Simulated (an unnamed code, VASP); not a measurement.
# One calculation of LaIr5, two programs

The input INCAR:

```
SYSTEM = LaIr5
PREC = Accurate
ENCUT = 560
EDIFF = 1E-6
ISMEAR = -1
SIGMA = 0.1
LREAL = .False.
LASPH = .True.
NELM = 200
ALGO = Normal
ISIF = 2
LWAVE = .False.
LCHARG = .False.
NBANDS = 57
GGA_COMPAT = .False.
LMAXMIX = 6
```

File KPOINTS:

```
Automatic mesh
0
Gamma
  5 5 6
  0 0 0
```

The input POSCAR:

```
LaIr5
1.0
    5.2373908292      0.0000000000      0.0000000000
   -2.6186954146      4.5357137027      0.0000000000
    0.0000000000      0.0000000000      4.0975167249
La Ir
1 5
Direct
    0.0000000000      0.0000000000      0.0000000000
    0.5000000000      0.0000000000      0.5000000000
    0.5000000000      0.5000000000      0.5000000000
    0.0000000000      0.5000000000      0.5000000000
    0.3333333333      0.6666666667      0.0000000000
    0.6666666667      0.3333333333      0.0000000000
```

Input for the unnamed code:

```yaml
crystal:
  lattice:
    - [5.23739082918854, 0.0, 0.0]
    - [-2.61869541459427, 4.535713702746468, 0.0]
    - [0.0, 0.0, 4.09751672486004]
  atoms:
    - { symbol: La, position: [0.0, 0.0, 0.0] }
    - { symbol: Ir, position: [0.5, 0.0, 0.5] }
    - { symbol: Ir, position: [0.5, 0.5, 0.5] }
    - { symbol: Ir, position: [0.0, 0.5, 0.5] }
    - { symbol: Ir, position: [0.3333333333333333, 0.6666666666666666, 0.0] }
    - { symbol: Ir, position: [0.6666666666666666, 0.3333333333333333, 0.0] }
basis:
  ecutwfc: 420.0
kpoints:
  mp_grid:
    grid: [5, 5, 6]
hamiltonian:
  xc: lda
  pseudopotentials:
    kind: paw
scf:
  occupations:
    method: fermi_dirac
    width: 0.1
output:
  stress: true
```

Alike in both runs: task single point; functional LDA; k mesh 5 × 5 × 6; occupations fermi-dirac, width 0.1 eV; no spin polarisation.

```csv
,VASP,unnamed code
version,VASP 6.6.1,unnamed code
potentials or method,"VASP PAW LDA potentials, release 64 (La, Ir_sv_GW), cutoff 560 eV","plane waves, PAW"
valence electrons in the cell,96,96
```

|  | VASP | unnamed code | unnamed code less VASP |
| --- | --- | --- | --- |
| pressure (GPa) | 18.6 | 19.0 | +0.35 |
| traceless stress, the component that is largest in VASP (GPa) | 10.06 | 9.73 | -0.328 |

LDA's correlation is that of Perdew and Zunger in VASP and of Perdew and Wang (1992) in the unnamed code.

Spin-orbit coupling is off throughout.
